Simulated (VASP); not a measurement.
Here is a VASP 6.6.1 calculation.

File INCAR:

```
PREC = Accurate
ENCUT = 1230
EDIFF = 1E-7
ISMEAR = 0
SIGMA = 0.02
LREAL = False
LASPH = True
NELM = 120
ALGO = Normal
ISIF = 3
LWAVE = False
LCHARG = False
GGA = PE
IBRION = 2
NSW = 100
EDIFFG = -0.005
GGA_COMPAT = False
NELMIN = 4
```

The input KPOINTS:

```
Automatic mesh
0
Gamma
  9 9 6
```

File POSCAR:

```
H
1.0
    3.8401304226      0.0000000000      0.0000000000
   -1.9200652113      3.3256504998      0.0000000000
    0.0000000000      0.0000000000      5.0466615500
H
4
Direct
    0.3333333300      0.6666666700      0.1764958800
    0.6666666700      0.3333333300      0.6764958800
    0.6666666700      0.3333333300      0.8235041200
    0.3333333300      0.6666666700      0.3235041200
```

Potentials or basis: VASP PAW PBE potentials, release 64 (H_h).

Run with:

```sh
$ cat potpaw_PBE.64/H_h/POTCAR > POTCAR
$ mpirun -np 1 vasp_std > vasp.out
```

Problem. Estimate the relaxed cell.

Solution. a = 3.840 Å, b = 3.840 Å, c = 5.054 Å, α = 90.00°, β = 90.00°, γ = 120.00°.

Problem. Predict the space group after relaxing (to 0.1 Å).

Solution. P6_3/mmc (No. 194).

The path:
```
step  energy change (eV)  largest force (eV/Å)  pressure (GPa)  volume (Å³)
   1              0.0000                0.3081            0.40        64.45
   2              0.0182                0.8036           -1.00        64.83
   3             -0.0027                0.0044            0.02        64.55
```

Caveat: this functional lacks dispersion, which holds the molecules together, so the pressure and a relaxed volume are unreliable.

Run time: the PBE cell relaxation behind this (4 atoms in its input) took 1.8 min of wall time on one MPI rank of AMD EPYC 7R13 (Zen 3). The host was shared, so the time is rough.
